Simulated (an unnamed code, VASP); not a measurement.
HgTe: VASP beside the unnamed code

Contents of POSCAR:

```
HgTe
1.0
    0.0000000000      3.2627175000      3.1201921910
    3.2627175000      0.0000000000      3.1201921910
    3.2627175000      3.2627175000      0.0000000000
Hg Te
1 1
Direct
    0.0000000000      0.0000000000      0.0000000000
    0.2500000000      0.2500000000      0.2500000000
```

Contents of INCAR.step1:

```
SYSTEM = HgTe
ALGO     = Normal         ! electronic algorithm
EDIFF    = 1E-5           ! SCF threshold, eV
ENCUT    = 550            ! plane-wave cutoff, eV
GGA      = PE             ! functional
GGA_COMPAT= .FALSE.      
ISMEAR   = -1             ! smearing method
LASPH    = .TRUE.         ! aspherical terms in the spheres
LCHARG   = .FALSE.        ! write CHGCAR
LREAL    = .FALSE.        ! projectors in reciprocal space
LWAVE    = .TRUE.         ! write WAVECAR
NBANDS   = 16             ! bands
NELM     = 120            ! most SCF steps
PREC     = Accurate       ! precision mode
SIGMA    = 0.02           ! smearing width, eV
```

The input INCAR.step2:

```
SYSTEM = HgTe
ALGO     = Normal         ! electronic algorithm
EDIFF    = 1E-6           ! SCF threshold, eV
ENCUT    = 550            ! plane-wave cutoff, eV
GGA_COMPAT= .FALSE.      
ISIF     = 2              ! what is computed and relaxed
ISMEAR   = -1             ! smearing method
ISTART   = 1            
LASPH    = .TRUE.         ! aspherical terms in the spheres
LCHARG   = .FALSE.        ! write CHGCAR
LMIXTAU  = .TRUE.       
LREAL    = .FALSE.        ! projectors in reciprocal space
LWAVE    = .FALSE.        ! write WAVECAR
METAGGA  = R2SCAN         ! meta-GGA
NBANDS   = 16             ! bands
NELM     = 120            ! most SCF steps
PREC     = Accurate       ! precision mode
SIGMA    = 0.02           ! smearing width, eV
```

File KPOINTS:

```
k-points
0
G
  6 6 6
  0 0 0
```

Input for the unnamed code:

```yaml
crystal:
  lattice:
    - [0.0, 3.2627175, 3.120192191026233]
    - [3.2627175, 0.0, 3.120192191026233]
    - [3.2627175, 3.2627175, 0.0]
  atoms:
    - { symbol: Hg, position: [0.0, 0.0, 0.0] }
    - { symbol: Te, position: [0.25, 0.25, 0.25] }
basis:
  ecutwfc: 503.410645550778
kpoints:
  mp_grid:
    grid: [6, 6, 6]
hamiltonian:
  xc: r2scan
scf:
  occupations:
    method: fermi_dirac
    width: 0.02
output:
  stress: true
```

Alike in both runs: task single point; functional r2SCAN; k mesh 6 × 6 × 6; occupations fermi-dirac, width 0.02 eV; no spin polarisation.

```csv
,VASP,unnamed code
version,VASP 6.6.1,unnamed code
potentials or method,"VASP PAW PBE potentials, release 64 (Hg, Te), cutoff 550 eV","plane waves, PAW"
valence electrons in the cell,18,36
```

```tsv
	VASP	unnamed code	unnamed code less VASP
pressure (GPa)	3.3	3.2	-0.09
traceless stress, the component that is largest in VASP (GPa)	0.31	0.31	-0.003
```

VASP's potentials were made for PBE, not for r2SCAN. With one functional, cell and mesh, what is left measures potentials, basis and numerics. VASP's potentials hold 18 valence electrons a cell and the unnamed code's 36, so a difference there can come from the potentials and not from the codes.

Neither program's run includes spin-orbit coupling.
